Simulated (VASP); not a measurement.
# YMg6Cr (Amm2) in VASP: further runs

YMg6Cr is run at these levels: PBE; tasks: single point.

Program: VASP 6.6.1. These are calculated values, not measurements. Logs are shortened: lines on timing, memory, paths and dates and some standing lists are left out, and cuts for length are marked.

## Step 1: The cell of the first run

It takes space group Amm2 (No. 38, orthorhombic). The conventional cell has a = 5.116 Å, b = 6.547 Å, c = 11.364 Å, α = 90.00°, β = 90.00°, γ = 90.00°. Y (site symmetry mm2) has 2 Cr at 3.14 Å and 10 Mg at 3.20 to 3.36 Å within 4.1 Å. Cr (site symmetry mm2) has 2 Y at 3.14 Å and 10 Mg at 3.15 to 3.36 Å within 4.1 Å. Mg (site symmetry mm2) has 10 Mg at 3.21 to 3.31 Å and 2 Cr at 3.27 Å within 4.2 Å. Within 4.1 Å of Mg (site symmetry m) lie 8 Mg at 3.13 to 3.34 Å and 2 Cr at 3.20 to 3.36 Å and 2 Y at 3.24 Å. Mg (site symmetry mm2) has 10 Mg at 3.17 to 3.38 Å and 2 Y at 3.28 Å within 4.2 Å. Mg (site symmetry m) has 8 Mg at 3.13 to 3.40 Å and 2 Cr at 3.15 Å and 2 Y at 3.20 to 3.36 Å within 4.1 Å.

## Step 2: Single point, PBE, collinear spin, ferromagnetic start

Input file INCAR:

```
ALGO = Normal
EDIFF = 1E-6
ENCUT = 520
GGA = PE
ISIF = 2
ISMEAR = -1
ISPIN = 2
LASPH = T
LCHARG = F
LMAXMIX = 4
LORBIT = 11
LREAL = F
LWAVE = F
MAGMOM = 0 3 0 0 0 0 0 0
NBANDS = 32
NELM = 150
PREC = Accurate
SIGMA = 0.05
```

Input file KPOINTS:

```
k-points
0
Gamma
  5 5 5
```

Input file POSCAR:

```
YMg6Cr
1.0
    5.1163783585      0.0000000000      0.0000000000
    0.0000000000      3.2736367071      5.6821068643
    0.0000000000     -3.2736367071      5.6821068643
Y Cr Mg
1 1 6
Direct
    0.0000000000      0.8259090000      0.8259090000
    0.5000000000      0.6653350000      0.6653350000
    0.5000000000      0.1668110000      0.1668110000
    0.5000000000      0.6664040000      0.1767440000
    0.5000000000      0.1767440000      0.6664040000
    0.0000000000      0.3376130000      0.3376130000
    0.0000000000      0.8205750000      0.3406090000
    0.0000000000      0.3406090000      0.8205750000
```

Potentials or basis: VASP PAW PBE potentials, release 64 (Y_sv, Cr_pv, Mg).

Started as:

```sh
> cat potpaw_PBE.64/Y_sv/POTCAR potpaw_PBE.64/Cr_pv/POTCAR potpaw_PBE.64/Mg/POTCAR > POTCAR
> mpirun -np 1 vasp_std > vasp.out
```

OUTCAR:

```text
EDIFF = 1E-6
   ENCUT = 520
   GGA = PE
   ISIF = 2
   ISMEAR = -1
   ISPIN = 2
   LASPH = T
   LORBIT = 11
   LREAL = F
   NELM = 150
   PREC = Accurate

 ion  position               nearest neighbor table
   1  0.000  0.826  0.826-   2 3.14   2 3.14   8 3.20   7 3.20   5 3.24   4 3.24   4 3.24   5 3.24
                             6 3.28   6 3.28   8 3.36   7 3.36
   2  0.500  0.665  0.665-   1 3.14   1 3.14   8 3.15   7 3.15   7 3.15   8 3.15   5 3.20   4 3.20
                             3 3.27   3 3.27   5 3.36   4 3.36
   3  0.500  0.167  0.167-   6 3.21   6 3.21   8 3.23   7 3.23   7 3.23   8 3.23   4 3.25   5 3.25
                             2 3.27   2 3.27   4 3.31   5 3.31
   4  0.500  0.666  0.177-   7 3.13   7 3.13   6 3.17   6 3.17   2 3.20   5 3.21   1 3.24   1 3.24
                             3 3.25   3 3.31   5 3.34   2 3.36
   5  0.500  0.177  0.666-   8 3.13   8 3.13   6 3.17   6 3.17   2 3.20   4 3.21   1 3.24   1 3.24
                             3 3.25   3 3.31   4 3.34   2 3.36
   6  0.000  0.338  0.338-   4 3.17   5 3.17   4 3.17   5 3.17   7 3.18   8 3.18   3 3.21   3 3.21
                             1 3.28   1 3.28   7 3.38   8 3.38
   7  0.000  0.821  0.341-   4 3.13   4 3.13   8 3.14   2 3.15   2 3.15   6 3.18   1 3.20   3 3.23
                             3 3.23   1 3.36   6 3.38   8 3.40
   8  0.000  0.341  0.821-   5 3.13   5 3.13   7 3.14   2 3.15   2 3.15   6 3.18   1 3.20   3 3.23
                             3 3.23   1 3.36   6 3.38   7 3.40

  LATTYP: Found a base centered orthorhombic cell.
 ALAT       =     6.5472734142
 B/A-ratio  =     1.7357169939
 C/A-ratio  =     0.7814517639

  Lattice vectors:

 A1 = (   0.0000000000,   3.2736367071,  -5.6821068643)
 A2 = (   0.0000000000,   3.2736367071,   5.6821068643)
 A3 = (   5.1163783585,   0.0000000000,   0.0000000000)

Analysis of symmetry for initial positions (statically):
=====================================================================
 Subroutine PRICEL returns:
 Original cell was already a primitive cell.

 Routine SETGRP: Setting up the symmetry group for a
 base centered orthorhombic supercell.

 Subroutine GETGRP returns: Found  4 space group operations
 (whereof  4 operations were pure point group operations)
 out of a pool of  8 trial point group operations.

The static configuration has the point symmetry C_2v.

Analysis of symmetry for dynamics (positions and initial velocities):
=====================================================================
 Subroutine PRICEL returns:
 Original cell was already a primitive cell.

 Routine SETGRP: Setting up the symmetry group for a
 base centered orthorhombic supercell.

 Subroutine GETGRP returns: Found  4 space group operations
 (whereof  4 operations were pure point group operations)
 out of a pool of  8 trial point group operations.

The dynamic configuration has the point symmetry C_2v.

Analysis of structural, dynamic, and magnetic symmetry:
=====================================================================
 Subroutine PRICEL returns:
 Original cell was already a primitive cell.

 Routine SETGRP: Setting up the symmetry group for a
 base centered orthorhombic supercell.

 Subroutine GETGRP returns: Found  4 space group operations
 (whereof  4 operations were pure point group operations)
 out of a pool of  8 trial point group operations.

The overall configuration has the point symmetry C_2v.

 Subroutine INISYM returns: Found  4 space group operations
 (whereof  4 operations are pure point group operations),
 and found     1 'primitive' translations

----------------------------------------------------------------------------------------

                                     Primitive cell

  volume of cell :     190.3411

  direct lattice vectors                    reciprocal lattice vectors
     5.116378358  0.000000000  0.000000000     0.195450752  0.000000000  0.000000000
     0.000000000  3.273636707  5.682106864     0.000000000  0.152735335  0.087995529
     0.000000000 -3.273636707  5.682106864     0.000000000 -0.152735335  0.087995529

  length of vectors
     5.116378358  6.557669991  6.557669991     0.195450752  0.176270519  0.176270519

  position of ions in fractional coordinates (direct lattice)
     0.000000000  0.825909000  0.825909000
     0.500000000  0.665335000  0.665335000
     0.500000000  0.166811000  0.166811000
     0.500000000  0.666404000  0.176744000
     0.500000000  0.176744000  0.666404000
     0.000000000  0.337613000  0.337613000
     0.000000000  0.820575000  0.340609000
     0.000000000  0.340609000  0.820575000

  ion indices of the primitive-cell ions
   primitive index   ion index
                 1           1
                 2           2
                 3           3
                 4           4
                 5           5
                 6           6
                 7           7
                 8           8

----------------------------------------------------------------------------------------

 KPOINTS: k-points

Automatic generation of k-mesh.
 Grid dimensions read from file:
 generate k-points for:    5    5    5

 Generating k-lattice:

  Cartesian coordinates                     Fractional coordinates (reciprocal lattice)
     0.039090150  0.000000000  0.000000000     0.200000000  0.000000000  0.000000000
     0.000000000  0.030547067  0.017599106     0.000000000  0.200000000 -0.000000000
     0.000000000 -0.030547067  0.017599106     0.000000000 -0.000000000  0.200000000

  Length of vectors
     0.039090150  0.035254104  0.035254104

  Shift w.r.t. Gamma in fractional coordinates (k-lattice)
     0.000000000  0.000000000  0.000000000

 Subroutine IBZKPT returns following result:
 ===========================================

 Found     27 irreducible k-points:

 Following reciprocal coordinates:
            Coordinates               Weight
  0.000000  0.000000  0.000000      1.000000
  0.200000  0.000000  0.000000      2.000000
  0.400000  0.000000  0.000000      2.000000
  0.000000  0.200000 -0.000000      4.000000
  0.200000  0.200000 -0.000000      8.000000
  0.400000  0.200000 -0.000000      8.000000
[... 16 lines left out ...]
  0.200000  0.400000  0.400000      4.000000
  0.400000  0.400000  0.400000      4.000000
 [... further k-points ...]
   k-points           NKPTS =     27   k-points in BZ     NKDIM =     27   number of bands    NBANDS=     32
   number of dos      NEDOS =    301   number of ions     NIONS =      8
   total plane-waves  NPLWV = 100000
   dimension x,y,z NGX =    40 NGY =   50 NGZ =   50
   dimension x,y,z NGXF=    80 NGYF=  100 NGZF=  100
   ions per type =               1   1   6
   NGX,Y,Z   is equivalent  to a cutoff of  13.00, 12.68, 12.68 a.u.
   NGXF,Y,Z  is equivalent  to a cutoff of  25.99, 25.35, 25.35 a.u.
 SYSTEM =  unknown system
   PREC   = accura    normal or accurate (medium, high low for compatibility)
   ISTART =      0    job   : 0-new  1-cont  2-samecut
   ICHARG =      2    charge: 1-file 2-atom 10-const
   ISPIN  =      2    spin polarized calculation?
   LNONCOLLINEAR =      F non collinear calculations
   LSORBIT =      F    spin-orbit coupling
   LASPH  =      T    aspherical Exc in radial PAW
   ENCUT  =  520.0 eV  38.22 Ry    6.18 a.u.   9.51 12.19 12.19*2*pi/ulx,y,z
   NELM   =    150;   NELMIN=  2; NELMDL= -5     # of ELM steps
   EDIFF  = 0.1E-05   stopping-criterion for ELM
   LREAL  =      F    real-space projection
   EDIFFG = 0.1E-04   stopping-criterion for IOM
   NSW    =      0    number of steps for IOM
   IBRION =     -1    ionic relax: 0-MD 1-quasi-New 2-CG
   NFREE  =      0    steps in history (QN), initial steepest desc. (CG)
   ISIF   =      2    stress and relaxation
   ISYM   =      2    0-nonsym 1-usesym 2-fastsym
   POTIM  = 0.5000    time-step for ionic-motion
   TEBEG  =    0.0;   TEEND  =   0.0 temperature during run
   PSTRESS=    0.0 pullay stress
   NELECT =      35.0000    total number of electrons
   NUPDOWN=      -1.0000    fix difference up-down
   EMIN   =  10.00;   EMAX   =-10.00  energy-range for DOS
   EFERMI =   0.00;   METHOD = LEGACY
   ISMEAR =    -1;   SIGMA  =   0.05  broadening in eV -4-tet -1-fermi 0-gaus
   EFERMI_NEDOS =   21; number of points for ismear=-14 and -15
   IALGO  =     38    algorithm
   IMIX   =      4    mixing-type and parameters
     AMIX     =   0.40;   BMIX     =  1.00
     AMIX_MAG =   1.60;   BMIX_MAG =  1.00
  volume/ion in A,a.u.               =      23.79       160.56
  Fermi-wavevector in a.u.,A,eV,Ry     =   0.930936  1.759215 11.791388  0.866643
  Thomas-Fermi vector in A             =   2.057377
   LORBIT       =     11    0 simple, 1 ext, 2 COOP (PROOUT), +10 PAW based schemes
   GGA     = PE    functional components
   LHFCALC =     F    Hartree Fock is set to
   AEXX    =    0.0000 exact exchange contribution
   IVDW    =     0    specifies the selected vdW correction
   LEPSILON=     F    determine dielectric tensor
   LRPA    =     F    only Hartree local field effects (RPA)
 spin polarized calculation
  energy-cutoff  :      520.00
  volume of cell :      190.34
 maximum number of plane-waves:      5150
 NGX is ok and might be reduce to    40

 number of electron      35.0000000 magnetization       4.1992815

 Free energy of the ion-electron system (eV)
  ---------------------------------------------------
  ext. energy  EPLUGINS =         0.00000000
  ---------------------------------------------------
  free energy    TOTEN  =       -23.90100112 eV

  energy without entropy =      -23.86022094  energy(sigma->0) =      -23.88061103

 E-fermi :   2.8700     XC(G=0):  -8.8622

 val. band max:        2.8615906002   @ k =   0.4000   0.2000  -0.0000
 cond. band min:       2.8831945899   @ k =   0.4000   0.4000   0.4000
 fundamental gap:      0.0216039896
 Fermi energy:         2.8700039676

 spin component 1

 k-point     1 :       0.0000    0.0000    0.0000
  band No.  band energies     occupation
      1     -41.2153      1.00000
      2     -41.2064      1.00000
      3     -41.1991      1.00000
      4     -39.8416      1.00000
      5     -19.8875      1.00000
      6     -19.8464      1.00000
[... 757 lines left out ...]
     28       6.4715      0.00000
     29       6.5990      0.00000

 [... further k-points ...]

 spin component 2

 k-point     1 :       0.0000    0.0000    0.0000
  band No.  band energies     occupation
      1     -39.8413      1.00000
      2     -37.5582      1.00000
      3     -37.5072      1.00000
      4     -37.4943      1.00000
      5     -19.8697      1.00000
      6     -19.8645      1.00000
[... 757 lines left out ...]
     28       6.6477      0.00000
     29       7.0656      0.00000

 [... further k-points ...]

 [bands above 29 left out]

------------------------ aborting loop because EDIFF is reached ----------------------------------------

  FORCE on cell =-STRESS in cart. coord.  units (eV):
  Direction    XX          YY          ZZ          XY          YZ          ZX
  --------------------------------------------------------------------------------------
  -------------------------------------------------------------------------------------
  Total       -1.0739214     -1.1753100     -0.8868467      0.0000000      0.0000000      0.0000000
  in kB       -9.0396280     -9.8930568     -7.4649445      0.0000000      0.0000000      0.0000000
  external PRESSURE =      -8.7992098 kB  Pullay stress =       0.0000000 kB

 VOLUME and BASIS-vectors are now :
 -----------------------------------------------------------------------------
  energy-cutoff  :      520.00
  volume of cell :      190.34
      direct lattice vectors                 reciprocal lattice vectors
     5.116378358  0.000000000  0.000000000     0.195450752  0.000000000  0.000000000
     0.000000000  3.273636707  5.682106864     0.000000000  0.152735335  0.087995529
     0.000000000 -3.273636707  5.682106864     0.000000000 -0.152735335  0.087995529

 POSITION                                       TOTAL-FORCE (eV/Angst)
 -----------------------------------------------------------------------------------
      0.00000      0.00000      9.38581         0.000000      0.000000     -0.025576
      2.55819      0.00000      7.56101         0.000000      0.000000      0.007807
      2.55819      0.00000      1.89568         0.000000      0.000000      0.030918
      2.55819      1.60297      4.79086         0.000000     -0.006018      0.018164
      2.55819     -1.60297      4.79086         0.000000      0.006018      0.018164
      0.00000      0.00000      3.83671         0.000000      0.000000     -0.009927
      0.00000      1.57123      6.59797         0.000000      0.005472     -0.019775
      0.00000     -1.57123      6.59797         0.000000     -0.005472     -0.019775
 -----------------------------------------------------------------------------------
    total drift:                               -0.000000     -0.000000      0.000007

  FREE ENERGIE OF THE ION-ELECTRON SYSTEM (eV)
  ---------------------------------------------------
  free  energy   TOTEN  =       -23.9010011157 eV

  energy  without entropy=      -23.8602209392  energy(sigma->0) =      -23.88061103

 total charge

# of ion       s       p       d       f       tot
--------------------------------------------------
    1        2.235   6.283   0.968   0.010   9.497
    2        0.291   6.129   4.045   0.000  10.464
    3        0.195   0.112   0.011   0.000   0.318
    4        0.216   0.126   0.011   0.000   0.354
    5        0.216   0.126   0.011   0.000   0.354
    6        0.220   0.128   0.011   0.000   0.360
    7        0.214   0.131   0.011   0.000   0.356
    8        0.214   0.131   0.011   0.000   0.356
--------------------------------------------------
tot          3.803  13.167   5.080   0.010  22.060

 magnetization (x)

# of ion       s       p       d       f       tot
--------------------------------------------------
    1        0.000   0.023  -0.005   0.003   0.021
    2        0.066   0.049   3.636   0.000   3.752
    3       -0.011  -0.001   0.001   0.000  -0.011
    4       -0.009  -0.002   0.001   0.000  -0.010
    5       -0.009  -0.002   0.001   0.000  -0.010
    6        0.007  -0.001  -0.001   0.000   0.005
    7       -0.007  -0.002   0.001   0.000  -0.008
    8       -0.007  -0.002   0.001   0.000  -0.008
--------------------------------------------------
tot          0.031   0.063   3.634   0.003   3.731
```

Wall time 13 min (1 thread of AMD EPYC (Zen 3), shared host); peak memory 0.53 GiB.

Results:

```yaml
Free_energy: -23.9010 eV
Pressure: -0.9 GPa
Largest_force: 0.031 eV/Å
Net_moment: 4.20 μB per cell
Site_moments: Y +0.02; Cr +3.75; Mg -0.01, +0.01 (each value once) μB
Valence_electrons_inside_the_program's_atomic_spheres: Y 9.50; Cr 10.46; Mg 0.32, 0.35, 0.36 (each value once)
```

Forces on the atoms (eV/Å):
```
Y    0.000  0.000 -0.026
Cr   0.000  0.000  0.008
Mg   0.000  0.000  0.031
Mg   0.000 -0.006  0.018
Mg   0.000  0.006  0.018
Mg   0.000  0.000 -0.010
Mg   0.000  0.005 -0.020
Mg   0.000 -0.005 -0.020
```

[end of part 1 of 2]
